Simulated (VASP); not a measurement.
# Tl in VASP: single point with PBEsol

Aim: the single point of Tl with PBEsol.

Program: VASP 6.6.1. These are calculated values, not measurements. Logs are shortened: lines on timing, memory, paths and dates and some standing lists are left out, and cuts for length are marked.

## Step 1: The cell of the first run

The cell holds a slab with vacuum, 5 atoms: a = 3.842 Å, b = 3.842 Å, c = 30.299 Å, α = 90.00°, β = 90.00°, γ = 90.00°.

## Step 2: Single point, PBEsol

Input file INCAR:

```
ALGO     = Fast           # electronic algorithm
DIPOL    = 0.5 0.5 0.639
EDIFF    = 1E-6           # SCF threshold, eV
ENCUT    = 520            # plane-wave cutoff, eV
GGA      = PS             # functional
IDIPOL   = 3            
ISIF     = 2              # what is computed and relaxed
ISMEAR   = 0              # smearing method
LASPH    = T              # aspherical terms in the spheres
LCHARG   = F              # write CHGCAR
LDIPOL   = T            
LREAL    = F              # projectors in reciprocal space
LWAVE    = F              # write WAVECAR
NBANDS   = 40             # bands
NELM     = 60             # most SCF steps
PREC     = Accurate       # precision mode
SIGMA    = 0.1            # smearing width, eV
```

Input file KPOINTS:

```
k-points
0
Gamma
  9 9 1
```

Input file POSCAR:

```
Tl
1.0
    3.8417168293      0.0000000000      0.0000000000
    0.0000000000      3.8417168293      0.0000000000
    0.0000000000      0.0000000000     30.2988978484
Tl
5
Direct
    0.5000000000      0.5000000000      0.5074920769
    0.0000000000      0.0000000000      0.5746796571
    0.5000000000      0.5000000000      0.6418139197
    0.0000000000      0.0000000000      0.7039495575
    0.5000000000      0.5000000000      0.7665984002
```

Potentials or basis: VASP PAW PBE potentials, release 64 (Tl_d).

Started as:

```bash
cat potpaw_PBE.64/Tl_d/POTCAR > POTCAR
mpirun -np 1 vasp_std > vasp.out
```

OUTCAR:

```text
EDIFF = 1E-6
   ENCUT = 520
   GGA = PS
   ISIF = 2
   ISMEAR = 0
   LASPH = T
   LREAL = F
   NELM = 60
   PREC = Accurate

 ion  position               nearest neighbor table
   1  0.500  0.500  0.507-   2 3.39   2 3.39   2 3.39   2 3.39   3 4.07
   2  0.000  0.000  0.575-   3 3.39   3 3.39   3 3.39   3 3.39   1 3.39   1 3.39   1 3.39   1 3.39
                             4 3.92
   3  0.500  0.500  0.642-   4 3.31   4 3.31   4 3.31   4 3.31   2 3.39   2 3.39   2 3.39   2 3.39
                             5 3.78   1 4.07
   4  0.000  0.000  0.704-   3 3.31   3 3.31   3 3.31   3 3.31   5 3.31   5 3.31   5 3.31   5 3.31
                             2 3.92
   5  0.500  0.500  0.767-   4 3.31   4 3.31   4 3.31   4 3.31   3 3.78

  LATTYP: Found a simple tetragonal cell.
 ALAT       =     3.8417168293
 C/A-ratio  =     7.8868118590

  Lattice vectors:

 A1 = (   3.8417168293,   0.0000000000,   0.0000000000)
 A2 = (   0.0000000000,   3.8417168293,   0.0000000000)
 A3 = (   0.0000000000,   0.0000000000,  30.2988978484)

Analysis of symmetry for initial positions (statically):
=====================================================================
 Subroutine PRICEL returns:
 Original cell was already a primitive cell.

 Routine SETGRP: Setting up the symmetry group for a
 simple tetragonal supercell.

 Subroutine GETGRP returns: Found  8 space group operations
 (whereof  8 operations were pure point group operations)
 out of a pool of 16 trial point group operations.

The static configuration has the point symmetry C_4v.

Analysis of symmetry for dynamics (positions and initial velocities):
=====================================================================
 Subroutine PRICEL returns:
 Original cell was already a primitive cell.

 Routine SETGRP: Setting up the symmetry group for a
 simple tetragonal supercell.

 Subroutine GETGRP returns: Found  8 space group operations
 (whereof  8 operations were pure point group operations)
 out of a pool of 16 trial point group operations.

The dynamic configuration has the point symmetry C_4v.

 Subroutine INISYM returns: Found  8 space group operations
 (whereof  8 operations are pure point group operations),
 and found     1 'primitive' translations

----------------------------------------------------------------------------------------

                                     Primitive cell

  volume of cell :     447.1750

  direct lattice vectors                    reciprocal lattice vectors
     3.841716829  0.000000000  0.000000000     0.260300289  0.000000000  0.000000000
     0.000000000  3.841716829  0.000000000     0.000000000  0.260300289  0.000000000
     0.000000000  0.000000000 30.298897848     0.000000000  0.000000000  0.033004501

  length of vectors
     3.841716829  3.841716829 30.298897848     0.260300289  0.260300289  0.033004501

  position of ions in fractional coordinates (direct lattice)
     0.500000000  0.500000000  0.507492077
     0.000000000  0.000000000  0.574679657
     0.500000000  0.500000000  0.641813920
     0.000000000  0.000000000  0.703949558
     0.500000000  0.500000000  0.766598400

  ion indices of the primitive-cell ions
   primitive index   ion index
                 1           1
                 2           2
                 3           3
                 4           4
                 5           5

----------------------------------------------------------------------------------------

 KPOINTS: k-points

Automatic generation of k-mesh.
 Grid dimensions read from file:
 generate k-points for:    9    9    1

 Generating k-lattice:

  Cartesian coordinates                     Fractional coordinates (reciprocal lattice)
     0.028922254  0.000000000  0.000000000     0.111111111  0.000000000  0.000000000
     0.000000000  0.028922254  0.000000000     0.000000000  0.111111111  0.000000000
     0.000000000  0.000000000  0.033004501     0.000000000  0.000000000  1.000000000

  Length of vectors
     0.028922254  0.028922254  0.033004501

  Shift w.r.t. Gamma in fractional coordinates (k-lattice)
     0.000000000  0.000000000  0.000000000

 Subroutine IBZKPT returns following result:
 ===========================================

 Found     15 irreducible k-points:

 Following reciprocal coordinates:
            Coordinates               Weight
  0.000000  0.000000  0.000000      1.000000
  0.111111  0.000000  0.000000      4.000000
  0.222222  0.000000  0.000000      4.000000
  0.333333  0.000000  0.000000      4.000000
  0.444444  0.000000  0.000000      4.000000
  0.111111  0.111111  0.000000      4.000000
  0.222222  0.111111  0.000000      8.000000
  0.333333  0.111111  0.000000      8.000000
  0.444444  0.111111  0.000000      8.000000
  0.222222  0.222222  0.000000      4.000000
  0.333333  0.222222  0.000000      8.000000
  0.444444  0.222222  0.000000      8.000000
  0.333333  0.333333  0.000000      4.000000
  0.444444  0.333333  0.000000      8.000000
  0.444444  0.444444  0.000000      4.000000
   k-points           NKPTS =     15   k-points in BZ     NKDIM =     15   number of bands    NBANDS=     40
   number of dos      NEDOS =    301   number of ions     NIONS =      5
   total plane-waves  NPLWV = 216000
   dimension x,y,z NGX =    30 NGY =   30 NGZ =  240
   dimension x,y,z NGXF=    60 NGYF=   60 NGZF=  480
   ions per type =               5
   NGX,Y,Z   is equivalent  to a cutoff of  12.98, 12.98, 13.17 a.u.
   NGXF,Y,Z  is equivalent  to a cutoff of  25.96, 25.96, 26.34 a.u.
 SYSTEM =  unknown system
   PREC   = accura    normal or accurate (medium, high low for compatibility)
   ISTART =      0    job   : 0-new  1-cont  2-samecut
   ICHARG =      2    charge: 1-file 2-atom 10-const
   ISPIN  =      1    spin polarized calculation?
   LNONCOLLINEAR =      F non collinear calculations
   LSORBIT =      F    spin-orbit coupling
   LASPH  =      T    aspherical Exc in radial PAW
   ENCUT  =  520.0 eV  38.22 Ry    6.18 a.u.   7.14  7.14 56.34*2*pi/ulx,y,z
   NELM   =     60;   NELMIN=  2; NELMDL= -5     # of ELM steps
   EDIFF  = 0.1E-05   stopping-criterion for ELM
   LREAL  =      F    real-space projection
   EDIFFG = 0.1E-04   stopping-criterion for IOM
   NSW    =      0    number of steps for IOM
   IBRION =     -1    ionic relax: 0-MD 1-quasi-New 2-CG
   NFREE  =      0    steps in history (QN), initial steepest desc. (CG)
   ISIF   =      2    stress and relaxation
   ISYM   =      2    0-nonsym 1-usesym 2-fastsym
   POTIM  = 0.5000    time-step for ionic-motion
   TEBEG  =    0.0;   TEEND  =   0.0 temperature during run
   PSTRESS=    0.0 pullay stress
   NELECT =      65.0000    total number of electrons
   NUPDOWN=      -1.0000    fix difference up-down
   EMIN   =  10.00;   EMAX   =-10.00  energy-range for DOS
   EFERMI =   0.00;   METHOD = LEGACY
   ISMEAR =     0;   SIGMA  =   0.10  broadening in eV -4-tet -1-fermi 0-gaus
   EFERMI_NEDOS =   21; number of points for ismear=-14 and -15
   IALGO  =     68    algorithm
   IMIX   =      4    mixing-type and parameters
     AMIX     =   0.40;   BMIX     =  1.00
     AMIX_MAG =   1.60;   BMIX_MAG =  1.00
  volume/ion in A,a.u.               =      89.44       603.54
  Fermi-wavevector in a.u.,A,eV,Ry     =   0.860769  1.626618 10.080880  0.740924
  Thomas-Fermi vector in A             =   1.978323
   LORBIT       =      0    0 simple, 1 ext, 2 COOP (PROOUT), +10 PAW based schemes
   GGA     = PS    functional components
   LHFCALC =     F    Hartree Fock is set to
   AEXX    =    0.0000 exact exchange contribution
   IVDW    =     0    specifies the selected vdW correction
   LEPSILON=     F    determine dielectric tensor
   LRPA    =     F    only Hartree local field effects (RPA)
 non-spin polarized calculation
 RMM-DIIS sequential band-by-band and
 Gauss-broadening in eV      SIGMA  =   0.10
  energy-cutoff  :      520.00
  volume of cell :      447.18
 maximum number of plane-waves:     12084
 NGX is ok and might be reduce to    30

 dipolmoment           0.000000      0.000000     -0.125669 electrons x Angstroem

 number of electron      65.0000002 magnetization

 dipolmoment           0.000000      0.000000      0.007138 electrons x Angstroem

 Free energy of the ion-electron system (eV)
  ---------------------------------------------------
  ext. energy  EPLUGINS =         0.00000000
  ---------------------------------------------------
  free energy    TOTEN  =       -12.25373150 eV

  energy without entropy =      -12.23251347  energy(sigma->0) =      -12.24312249

 E-fermi :  -0.3464     XC(G=0):  -3.8758

 val. band max:       -0.3588251757   @ k =   0.4444   0.1111   0.0000
 cond. band min:      -0.3110150536   @ k =   0.4444   0.2222   0.0000
 fundamental gap:      0.0478101221
 Fermi energy:        -0.3463766875

 k-point     1 :       0.0000    0.0000    0.0000
  band No.  band energies     occupation
      1     -12.0487      2.00000
      2     -12.0192      2.00000
      3     -11.9809      2.00000
      4     -11.9313      2.00000
      5     -11.8699      2.00000
      6     -11.8699      2.00000
[... 32 lines left out ...]
     39       3.2758      0.00000
     40       4.5422      0.00000

 k-point     2 :       0.1111    0.0000    0.0000
  band No.  band energies     occupation
      1     -12.0287      2.00000
      2     -11.9960      2.00000
      3     -11.9674      2.00000
      4     -11.9157      2.00000
      5     -11.8849      2.00000
      6     -11.8722      2.00000
[... 32 lines left out ...]
     39       3.2798      0.00000
     40       3.8456      0.00000

 k-point     3 :       0.2222    0.0000    0.0000
  band No.  band energies     occupation
      1     -12.0046      2.00000
      2     -11.9550      2.00000
      3     -11.9289      2.00000
      4     -11.9169      2.00000
      5     -11.9006      2.00000
      6     -11.8786      2.00000
[... 466 lines left out ...]
  band No.  band energies     occupation
      1     -12.0259      2.00000
      2     -12.0164      2.00000
      3     -11.9753      2.00000
      4     -11.9695      2.00000
      5     -11.9390      2.00000
      6     -11.9069      2.00000
[... 32 lines left out ...]
     39       2.1707      0.00000
     40       3.0542      0.00000

 k-point    15 :       0.4444    0.4444    0.0000
  band No.  band energies     occupation
      1     -12.0286      2.00000
      2     -12.0284      2.00000
      3     -11.9946      2.00000
      4     -11.9757      2.00000
      5     -11.9508      2.00000
      6     -11.9454      2.00000
[... 32 lines left out ...]
     39       2.3863      0.00000
     40       2.5318      0.00000

------------------------ aborting loop because EDIFF is reached ----------------------------------------

 vacuum level on the upper side and lower side of the slab       (xc-potential included)        -0.096        -0.182

  FORCE on cell =-STRESS in cart. coord.  units (eV):
  Direction    XX          YY          ZZ          XY          YZ          ZX
  --------------------------------------------------------------------------------------
  -------------------------------------------------------------------------------------
  Total       -1.3108567     -1.3108567     -2.3319908      0.0000000     -0.0000000      0.0000000
  in kB       -4.6966509     -4.6966509     -8.3552584      0.0000000     -0.0000000      0.0000000
  external PRESSURE =      -5.9161868 kB  Pullay stress =       0.0000000 kB

 VOLUME and BASIS-vectors are now :
 -----------------------------------------------------------------------------
  energy-cutoff  :      520.00
  volume of cell :      447.18
      direct lattice vectors                 reciprocal lattice vectors
     3.841716829  0.000000000  0.000000000     0.260300289  0.000000000  0.000000000
     0.000000000  3.841716829  0.000000000     0.000000000  0.260300289  0.000000000
     0.000000000  0.000000000 30.298897848     0.000000000  0.000000000  0.033004501

 POSITION                                       TOTAL-FORCE (eV/Angst)
 -----------------------------------------------------------------------------------
      1.92086      1.92086     15.37645         0.000000      0.000000      0.362540
      0.00000      0.00000     17.41216         0.000000     -0.000000      0.039731
      1.92086      1.92086     19.44625         0.000000     -0.000000     -0.200637
      0.00000      0.00000     21.32890         0.000000     -0.000000     -0.033798
      1.92086      1.92086     23.22709        -0.000000     -0.000000     -0.167836
 -----------------------------------------------------------------------------------
    total drift:                                0.000000      0.000000     -0.000135

  FREE ENERGIE OF THE ION-ELECTRON SYSTEM (eV)
  ---------------------------------------------------
  free  energy   TOTEN  =       -12.2537314988 eV

  energy  without entropy=      -12.2325134741  energy(sigma->0) =      -12.24312249

 vacuum level on the upper side and lower side of the slab         3.065         2.978
```

Wall time 6.5 min (1 thread of Oxide Virtual Turin-like, shared host); peak memory 0.55 GiB.

What came out:

| Property | Result |
| --- | --- |
| Free energy | -12.2537 eV |
| Largest force | 0.363 eV/Å |
| Band gap on the k mesh | zero (an odd number of electrons rules out a gap without spin polarisation) |

Forces in eV/Å, atoms in the order of the input:
```
Tl   0.000  0.000  0.363
Tl   0.000  0.000  0.040
Tl   0.000  0.000 -0.201
Tl   0.000  0.000 -0.034
Tl   0.000  0.000 -0.168
```

Levels at points of the mesh, in eV from the Fermi level:
```csv
k point,band 30,band 31,band 32,band 33,band 34,band 35
"(0.00, 0.00, 0.00)",-2.87,0.73,1.33,2.06,2.06,2.72
```

Caveat: the PAW data sets were made with another functional, which shifts forces and pressure a little; spin-orbit coupling is left out, which moves the levels of the heavy elements.

The gap in the log of VASP goes by the Fermi energy; the results here count the filled bands.